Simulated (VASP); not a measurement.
Set up this calculation in VASP 6.6.1, as the native input.

| Property | Result |
| --- | --- |
| Task | single point |
| Functional | PBEsol |
| Potentials or basis | VASP PAW PBE potentials, release 64 (Sn_d, Se) |
| Cutoff | 520 eV |
| k mesh | 6 × 6 × 6 |
| Occupations | fermi-dirac, width 0.05 eV |
| Spin | no spin polarisation |
| Dipole correction | no |
| Further INCAR settings | ALGO = Normal; EDIFF = 1e-06; NBANDS = 32 |

The structure of Sn3Se lies in POSCAR:

```
Sn3Se
1.0
    4.7418790000      0.0000000000      0.0000000000
    0.0000000000      4.7418790000      0.0000000000
    0.0000000000      0.0000000000      4.7418790000
Sn Se
3 1
Direct
    0.5037980000      0.5040020000     -0.0019010000
    0.5112090000     -0.0083810000      0.4989670000
    0.0041860000      0.5094510000      0.5120050000
    0.0047890000     -0.0077060000     -0.0002770000
```

This cell differs from its parent crystal: atoms moved at random.

One way to write it, as run:

INCAR

```
SYSTEM = Sn3Se
PREC = Accurate
ENCUT = 520
EDIFF = 1E-6
ISMEAR = -1
SIGMA = 0.05
LREAL = .False.
LASPH = .True.
NELM = 100
ALGO = Normal
ISIF = 2
LWAVE = .False.
LCHARG = .False.
GGA = PS
NBANDS = 32
```

KPOINTS

```
Automatic mesh
0
Gamma
  6 6 6
  0 0 0
```

Potentials or basis: VASP PAW PBE potentials, release 64 (Sn_d, Se).

The run is started by

```sh
$ cat potpaw_PBE.64/Sn_d/POTCAR potpaw_PBE.64/Se/POTCAR > POTCAR
$ mpirun -np 1 vasp_std > vasp.out
```

It gave:

```yaml
Pressure: -2.6 GPa
Largest_force: 0.150 eV/Å
Band_gap_on_the_k_mesh: zero (bands 24 and 25 overlap by 2.28 eV)
```

Caveat: the cell differs from its parent crystal (atoms moved at random); the PAW data sets were made with another functional, which shifts forces and pressure a little; spin-orbit coupling is left out, which moves the levels of the heavy elements.

It took 4.2 min on 1 thread of Intel(R) Xeon(R) Platinum 8259CL CPU @ 2.50GHz (Skylake/Cascade Lake), on a shared host, peak memory 0.42 GiB.
